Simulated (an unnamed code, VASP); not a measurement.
## Co: VASP beside the unnamed code

```
Co
1.0
     2.51865    0.00000    0.00000
    -1.25933    2.18122    0.00000
     0.00000    0.00000    8.16174
Co
4
Direct
  0.00000 0.00000 0.00000
  0.00000 0.00000 0.50000
  0.33333 0.66667 0.25000
  0.66667 0.33333 0.75000
```

Alike in both runs: task single point; functional PBEsol; k mesh 16 × 16 × 5; occupations fermi-dirac, width 0.05 eV; collinear spin.

```csv
,VASP,unnamed code
version,VASP 6.6.1,unnamed code
potentials or method,"VASP PAW PBE potentials, release 64 (Co)","plane waves (420 eV) with PAW, scalar-relativistic"
plane-wave cutoff (eV),520,420
valence electrons in the cell,36,68
```

|  | VASP | unnamed code | unnamed code less VASP |
| --- | --- | --- | --- |
| pressure (GPa) | -15.9 | -15.4 | +0.53 |
| traceless stress, the component that is largest in VASP (GPa) | -0.07 | -0.08 | -0.011 |
| net moment per atom (μB) | 1.64 | 1.65 | +0.010 |
| size of the moment on the site where the two differ most (μB) | 1.67 | 1.73 | +0.060 |

VASP's potentials were made for PBE, not for PBEsol, and the unnamed code warns of the same on its side. Site moments also hang on the region over which each program counts them. VASP's potentials hold 36 valence electrons a cell and the unnamed code's 68, so a difference there can come from the potentials and not from the codes.
